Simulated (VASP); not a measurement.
Wanted: the native input for a VASP 6.6.1 run.

```yaml
Task: single point
Functional: r2SCAN
Potentials_or_basis: VASP PAW PBE potentials, release 64 (Sb)
Cutoff: 520 eV
k_mesh: 18 × 18 × 4
Occupations: gaussian, width 0.1 eV
Spin: no spin polarisation
Dipole_correction: no
Further_INCAR_settings: ALGO = Normal; EDIFF = 1e-06; NBANDS = 18
```

The system is Sb.

```
Sb
1.0
     3.34526    0.00000    0.00000
    -1.67263    2.89708    0.00000
     0.00000    0.00000   11.19752
Sb
4
Direct
  0.00000 0.00000 0.00000
  0.00000 0.00000 0.50000
  0.33333 0.66667 0.75000
  0.66667 0.33333 0.25000
```

This isn't the form of Sb at room conditions, which is rhombohedral.

These files were run (other wordings do the same):

POSCAR

```
Sb
1.0
    3.3452554969      0.0000000000      0.0000000000
   -1.6726277485      2.8970762425      0.0000000000
    0.0000000000      0.0000000000     11.1975174518
Sb
4
Direct
    0.0000000000      0.0000000000      0.0000000000
    0.0000000000      0.0000000000      0.5000000000
    0.3333333333      0.6666666667      0.7500000000
    0.6666666667      0.3333333333      0.2500000000
```

INCAR.step1

```
SYSTEM = Sb
PREC     = Accurate       ! precision mode
ENCUT    = 520            ! plane-wave cutoff, eV
ISMEAR   = 0              ! smearing method
SIGMA    = 0.1            ! smearing width, eV
LREAL    = .FALSE.        ! projectors in reciprocal space
LASPH    = .TRUE.         ! aspherical terms in the spheres
NELM     = 100            ! most SCF steps
NBANDS   = 18             ! bands
GGA      = PE             ! functional
ALGO     = Normal         ! electronic algorithm
EDIFF    = 1E-4           ! SCF threshold, eV
LWAVE    = .TRUE.         ! write WAVECAR
LCHARG   = .FALSE.        ! write CHGCAR
```

INCAR.step2

```
SYSTEM = Sb
PREC     = Accurate       ! precision mode
ENCUT    = 520            ! plane-wave cutoff, eV
EDIFF    = 1E-6           ! SCF threshold, eV
ISMEAR   = 0              ! smearing method
SIGMA    = 0.1            ! smearing width, eV
LREAL    = .FALSE.        ! projectors in reciprocal space
LASPH    = .TRUE.         ! aspherical terms in the spheres
NELM     = 100            ! most SCF steps
ALGO     = Normal         ! electronic algorithm
ISIF     = 2              ! what is computed and relaxed
LWAVE    = .FALSE.        ! write WAVECAR
LCHARG   = .FALSE.        ! write CHGCAR
METAGGA  = R2SCAN         ! meta-GGA
LMIXTAU  = .TRUE.       
NBANDS   = 18             ! bands
ISTART   = 1
```

KPOINTS

```
regular mesh
0
G
  18 18 4
  0 0 0
```

Potentials or basis: VASP PAW PBE potentials, release 64 (Sb).

The run is started by

```console
$ cat potpaw_PBE.64/Sb/POTCAR > POTCAR
$ cp INCAR.step1 INCAR
$ mpirun -np 1 vasp_std > vasp.out
$ cp INCAR.step2 INCAR
$ mpirun -np 1 vasp_std > vasp.out
```

It gave:

| Quantity | Value |
| --- | --- |
| Pressure | -0.1 GPa |
| Band gap on the k mesh | zero (bands 10 and 11 overlap by 7.50 eV) |

Caveat: the PAW data sets were made with another functional, which shifts forces and pressure a little; spin-orbit coupling is left out, which moves the levels of the heavy elements.

It took 4.9 min on 1 thread of Intel(R) Xeon(R) 6975P-C (Granite Rapids), on a shared host, peak memory 0.37 GiB.
